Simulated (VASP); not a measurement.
# Hf (Fm-3m) in VASP: a series of runs

Hf is run at these levels: PBE; tasks: single point.

Program: VASP 6.6.1. These are calculated values, not measurements. Logs are shortened: lines on timing, memory, paths and dates and some standing lists are left out, and cuts for length are marked.

### 1 The cell of the first run

The structure is cubic, space group Fm-3m (No. 225). Conventional cell: a = 4.485 Å, b = 4.485 Å, c = 4.485 Å, α = 90.00°, β = 90.00°, γ = 90.00°. Hf (site symmetry m-3m) has 12 Hf at 3.17 Å within 4.2 Å.

### 2 Single point, PBE

Contents of INCAR:

```
PREC     = Accurate       # precision mode
ENCUT    = 520            # plane-wave cutoff, eV
EDIFF    = 1E-6           # SCF threshold, eV
ISMEAR   = 0              # smearing method
SIGMA    = 0.05           # smearing width, eV
LREAL    = F              # projectors in reciprocal space
LASPH    = T              # aspherical terms in the spheres
NELM     = 80             # most SCF steps
ALGO     = Normal         # electronic algorithm
ISIF     = 2              # what is computed and relaxed
LWAVE    = F              # write WAVECAR
LCHARG   = F              # write CHGCAR
GGA      = PE             # functional
NBANDS   = 11             # bands
```

Contents of KPOINTS:

```
regular mesh
0
Gamma
  13 13 13
```

Contents of POSCAR:

```
Hf
1.0
    0.0000000000      2.2424017020      2.2424017020
    2.2424017020      0.0000000000      2.2424017020
    2.2424017020      2.2424017020      0.0000000000
Hf
1
Direct
    0.0000000000      0.0000000000      0.0000000000
```

Potentials or basis: VASP PAW PBE potentials, release 64 (Hf_pv).

Started as:

```sh
$ cat potpaw_PBE.64/Hf_pv/POTCAR > POTCAR
$ mpirun -np 1 vasp_std > vasp.out
```

OUTCAR:

```text
PREC = Accurate
   ENCUT = 520
   EDIFF = 1E-6
   ISMEAR = 0
   LREAL = F
   LASPH = T
   NELM = 80
   ISIF = 2
   GGA = PE

 ion  position               nearest neighbor table
   1  0.000  0.000  0.000-

  LATTYP: Found a face centered cubic cell.
 ALAT       =     4.4848034040

  Lattice vectors:

 A1 = (   0.0000000000,   2.2424017020,   2.2424017020)
 A2 = (   2.2424017020,   0.0000000000,   2.2424017020)
 A3 = (   2.2424017020,   2.2424017020,   0.0000000000)

Analysis of symmetry for initial positions (statically):
=====================================================================
 Subroutine PRICEL returns:
 Original cell was already a primitive cell.

 Routine SETGRP: Setting up the symmetry group for a
 face centered cubic supercell.

 Subroutine GETGRP returns: Found 48 space group operations
 (whereof 48 operations were pure point group operations)
 out of a pool of 48 trial point group operations.

The static configuration has the point symmetry O_h .

Analysis of symmetry for dynamics (positions and initial velocities):
=====================================================================
 Subroutine PRICEL returns:
 Original cell was already a primitive cell.

 Routine SETGRP: Setting up the symmetry group for a
 face centered cubic supercell.

 Subroutine GETGRP returns: Found 48 space group operations
 (whereof 48 operations were pure point group operations)
 out of a pool of 48 trial point group operations.

The dynamic configuration has the point symmetry O_h .

 Subroutine INISYM returns: Found 48 space group operations
 (whereof 48 operations are pure point group operations),
 and found     1 'primitive' translations

----------------------------------------------------------------------------------------

                                     Primitive cell

  volume of cell :      22.5512

  direct lattice vectors                    reciprocal lattice vectors
     0.000000000  2.242401702  2.242401702    -0.222975214  0.222975214  0.222975214
     2.242401702  0.000000000  2.242401702     0.222975214 -0.222975214  0.222975214
     2.242401702  2.242401702  0.000000000     0.222975214  0.222975214 -0.222975214

  length of vectors
     3.171234899  3.171234899  3.171234899     0.386204400  0.386204400  0.386204400

  position of ions in fractional coordinates (direct lattice)
     0.000000000  0.000000000  0.000000000

  ion indices of the primitive-cell ions
   primitive index   ion index
                 1           1

----------------------------------------------------------------------------------------

 KPOINTS: regular mesh

Automatic generation of k-mesh.
 Grid dimensions read from file:
 generate k-points for:   13   13   13

 Generating k-lattice:

  Cartesian coordinates                     Fractional coordinates (reciprocal lattice)
    -0.017151940  0.017151940  0.017151940     0.076923077  0.000000000  0.000000000
     0.017151940 -0.017151940  0.017151940     0.000000000  0.076923077  0.000000000
     0.017151940  0.017151940 -0.017151940     0.000000000  0.000000000  0.076923077

  Length of vectors
     0.029708031  0.029708031  0.029708031

  Shift w.r.t. Gamma in fractional coordinates (k-lattice)
     0.000000000  0.000000000  0.000000000

 Subroutine IBZKPT returns following result:
 ===========================================

 Found     84 irreducible k-points:

 Following reciprocal coordinates:
            Coordinates               Weight
  0.000000  0.000000  0.000000      1.000000
  0.076923  0.000000  0.000000      8.000000
  0.153846  0.000000  0.000000      8.000000
  0.230769  0.000000  0.000000      8.000000
  0.307692  0.000000  0.000000      8.000000
  0.384615  0.000000  0.000000      8.000000
[... 16 lines left out ...]
  0.384615  0.153846  0.000000     24.000000
  0.461538  0.153846  0.000000     24.000000
 [... further k-points ...]
   k-points           NKPTS =     84   k-points in BZ     NKDIM =     84   number of bands    NBANDS=     11
   number of dos      NEDOS =    301   number of ions     NIONS =      1
   total plane-waves  NPLWV =  13824
   dimension x,y,z NGX =    24 NGY =   24 NGZ =   24
   dimension x,y,z NGXF=    48 NGYF=   48 NGZF=   48
   ions per type =               1
   NGX,Y,Z   is equivalent  to a cutoff of  12.58, 12.58, 12.58 a.u.
   NGXF,Y,Z  is equivalent  to a cutoff of  25.16, 25.16, 25.16 a.u.
 SYSTEM =  unknown system
   PREC   = accura    normal or accurate (medium, high low for compatibility)
   ISTART =      0    job   : 0-new  1-cont  2-samecut
   ICHARG =      2    charge: 1-file 2-atom 10-const
   ISPIN  =      1    spin polarized calculation?
   LNONCOLLINEAR =      F non collinear calculations
   LSORBIT =      F    spin-orbit coupling
   LASPH  =      T    aspherical Exc in radial PAW
   ENCUT  =  520.0 eV  38.22 Ry    6.18 a.u.   5.90  5.90  5.90*2*pi/ulx,y,z
   NELM   =     80;   NELMIN=  2; NELMDL= -5     # of ELM steps
   EDIFF  = 0.1E-05   stopping-criterion for ELM
   LREAL  =      F    real-space projection
   EDIFFG = 0.1E-04   stopping-criterion for IOM
   NSW    =      0    number of steps for IOM
   IBRION =     -1    ionic relax: 0-MD 1-quasi-New 2-CG
   NFREE  =      0    steps in history (QN), initial steepest desc. (CG)
   ISIF   =      2    stress and relaxation
   ISYM   =      2    0-nonsym 1-usesym 2-fastsym
   POTIM  = 0.5000    time-step for ionic-motion
   TEBEG  =    0.0;   TEEND  =   0.0 temperature during run
   PSTRESS=    0.0 pullay stress
   NELECT =      10.0000    total number of electrons
   NUPDOWN=      -1.0000    fix difference up-down
   EMIN   =  10.00;   EMAX   =-10.00  energy-range for DOS
   EFERMI =   0.00;   METHOD = LEGACY
   ISMEAR =     0;   SIGMA  =   0.05  broadening in eV -4-tet -1-fermi 0-gaus
   EFERMI_NEDOS =   21; number of points for ismear=-14 and -15
   IALGO  =     38    algorithm
   IMIX   =      4    mixing-type and parameters
     AMIX     =   0.40;   BMIX     =  1.00
     AMIX_MAG =   1.60;   BMIX_MAG =  1.00
  volume/ion in A,a.u.               =      22.55       152.18
  Fermi-wavevector in a.u.,A,eV,Ry     =   1.248393  2.359121 21.204486  1.558486
  Thomas-Fermi vector in A             =   2.382482
   LORBIT       =      0    0 simple, 1 ext, 2 COOP (PROOUT), +10 PAW based schemes
   GGA     = PE    functional components
   LHFCALC =     F    Hartree Fock is set to
   AEXX    =    0.0000 exact exchange contribution
   IVDW    =     0    specifies the selected vdW correction
   LEPSILON=     F    determine dielectric tensor
   LRPA    =     F    only Hartree local field effects (RPA)
 non-spin polarized calculation
 Gauss-broadening in eV      SIGMA  =   0.05
  energy-cutoff  :      520.00
  volume of cell :       22.55
 maximum number of plane-waves:       620
   NGX = 11   NGY = 11   NGZ = 11

 number of electron      10.0000000 magnetization

 number of electron       9.9999999 magnetization

 Free energy of the ion-electron system (eV)
  ---------------------------------------------------
  ext. energy  EPLUGINS =         0.00000000
  ---------------------------------------------------
  free energy    TOTEN  =        -9.85396197 eV

  energy without entropy =       -9.85182667  energy(sigma->0) =       -9.85289432

 E-fermi :   4.6625     XC(G=0): -11.2491

 val. band max:        4.6617980150   @ k =   0.3077   0.0000   0.0000
 cond. band min:       4.6927410572   @ k =  -0.2308   0.0769   0.0000
 fundamental gap:      0.0309430423
 Fermi energy:         4.6624803945

 k-point     1 :       0.0000    0.0000    0.0000
  band No.  band energies     occupation
      1     -25.3574      2.00000
      2     -25.3574      2.00000
      3     -25.3574      2.00000
      4      -2.4978      2.00000
      5       6.0864      0.00000
      6       6.0864      0.00000
      7       6.0864      0.00000
      8       8.8477      0.00000
      9       8.8477      0.00000
     10      15.9745      0.00000
     11      17.7257      0.00000

 k-point     2 :       0.0769    0.0000    0.0000
  band No.  band energies     occupation
      1     -25.4055      2.00000
      2     -25.3635      2.00000
      3     -25.3635      2.00000
      4      -2.2933      2.00000
      5       5.8790      0.00000
      6       6.1836      0.00000
      7       6.1836      0.00000
      8       8.7426      0.00000
      9       8.7426      0.00000
     10      16.4282      0.00000
     11      17.7248      0.00000

 k-point     3 :       0.1538    0.0000    0.0000
  band No.  band energies     occupation
      1     -25.5368      2.00000
      2     -25.3804      2.00000
      3     -25.3804      2.00000
      4      -1.7128      2.00000
      5       5.3960      0.00000
      6       6.3942      0.00000
      7       6.3942      0.00000
      8       8.5757      0.00000
      9       8.5757      0.00000
     10      17.2248      0.00000
     11      17.7229      0.00000

 k-point     4 :       0.2308    0.0000    0.0000
  band No.  band energies     occupation
      1     -25.7171      2.00000
      2     -25.4041      2.00000
      3     -25.4041      2.00000
      4      -0.8624      2.00000
      5       4.9074      0.00000
      6       6.4655      0.00000
      7       6.4655      0.00000
      8       8.7227      0.00000
      9       8.7227      0.00000
     10      16.2631      0.00000
     11      17.7269      0.00000
[... 239 lines left out ...]
 k-point    22 :       0.3077    0.1538    0.0000
  band No.  band energies     occupation
      1     -25.8010      2.00000
      2     -25.4776      2.00000
      3     -25.4738      2.00000
      4       0.0568      2.00000
      5       4.2528      2.00000
      6       5.9413      0.00000
      7       7.0668      0.00000
      8       8.3177      0.00000
      9       9.9055      0.00000
     10      17.1485      0.00000
     11      17.7377      0.00000

 k-point    23 :       0.3846    0.1538    0.0000
  band No.  band energies     occupation
      1     -25.9450      2.00000
      2     -25.5120      2.00000
      3     -25.4971      2.00000
      4       0.9322      2.00000
      5       4.1308      2.00000
      6       5.4751      0.00000
      7       6.8883      0.00000
      8       9.4185      0.00000
      9      10.5747      0.00000
     10      15.6979      0.00000
     11      17.7290      0.00000

 k-point    24 :       0.4615    0.1538    0.0000
  band No.  band energies     occupation
      1     -26.0479      2.00000
      2     -25.5506      2.00000
      3     -25.5039      2.00000
      4       1.5432      2.00000
      5       4.2181      2.00000
      6       5.3504      0.00000
      7       6.6568      0.00000
      8      10.6220      0.00000
      9      11.0246      0.00000
     10      14.1236      0.00000
     11      17.5660      0.00000

 [... further k-points ...]

------------------------ aborting loop because EDIFF is reached ----------------------------------------

  FORCE on cell =-STRESS in cart. coord.  units (eV):
  Direction    XX          YY          ZZ          XY          YZ          ZX
  --------------------------------------------------------------------------------------
  -------------------------------------------------------------------------------------
  Total       -0.0657585     -0.0657585     -0.0657585      0.0000000      0.0000000      0.0000000
  in kB       -4.6718851     -4.6718851     -4.6718851      0.0000000      0.0000000      0.0000000
  external PRESSURE =      -4.6718851 kB  Pullay stress =       0.0000000 kB

 VOLUME and BASIS-vectors are now :
 -----------------------------------------------------------------------------
  energy-cutoff  :      520.00
  volume of cell :       22.55
      direct lattice vectors                 reciprocal lattice vectors
     0.000000000  2.242401702  2.242401702    -0.222975214  0.222975214  0.222975214
     2.242401702  0.000000000  2.242401702     0.222975214 -0.222975214  0.222975214
     2.242401702  2.242401702  0.000000000     0.222975214  0.222975214 -0.222975214

 POSITION                                       TOTAL-FORCE (eV/Angst)
 -----------------------------------------------------------------------------------
      0.00000      0.00000      0.00000         0.000000      0.000000      0.000000
 -----------------------------------------------------------------------------------
    total drift:                               -0.000000      0.000000     -0.000000

  FREE ENERGIE OF THE ION-ELECTRON SYSTEM (eV)
  ---------------------------------------------------
  free  energy   TOTEN  =        -9.8539619703 eV

  energy  without entropy=       -9.8518266676  energy(sigma->0) =       -9.85289432
```

It took 8.8 s on 1 thread of AMD EPYC 9R45 (Zen 5), shared host; peak memory 0.12 GiB.

What came out:

| Property | Result |
| --- | --- |
| Free energy | -9.8540 eV |
| Pressure | -0.5 GPa |
| Band gap on the k mesh | zero (band 5 reaches 6.09 eV, above the bottom of band 6 at 4.14 eV) |

Caveat: spin-orbit coupling is left out, which moves the levels of the heavy elements.

### 3 Single point, PBE

Contents of INCAR:

```
  PREC = Accurate
  ENCUT = 520
  EDIFF = 1E-6
  ISMEAR = 0
  SIGMA = 0.2
  LREAL = F
  LASPH = T
  NELM = 80
  ALGO = Normal
  ISIF = 2
  LWAVE = F
  LCHARG = T
  GGA = PE
  LELF = T
  LVHAR = T
  NBANDS = 11
```

Contents of KPOINTS:

```
Automatic mesh
0
Gamma
  13 13 13
```

POSCAR is that of step 2.

Potentials or basis: VASP PAW PBE potentials, release 64 (Hf_pv).

Started as:

```sh
$ cat potpaw_PBE.64/Hf_pv/POTCAR > POTCAR
$ mpirun -np 1 vasp_std > vasp.out
```

It took 10 s on 1 thread of AMD EPYC 9R45 (Zen 5), shared host; peak memory 0.12 GiB.

It converged, with:

```
Free energy            : -9.8679 eV
Pressure               : -0.3 GPa
Band gap on the k mesh : zero (band 5 reaches 6.09 eV, above the bottom of band 6 at 4.14 eV)
```

Levels at points of the mesh, in eV from the Fermi level:
```tsv
k point	band 2	band 3	band 4	band 5	band 6	band 7	band 8	band 9
(0.00, 0.00, 0.00)	-30.04	-30.04	-7.18	1.40	1.40	1.40	4.16	4.16
```

Caveat: spin-orbit coupling is left out, which moves the levels of the heavy elements.
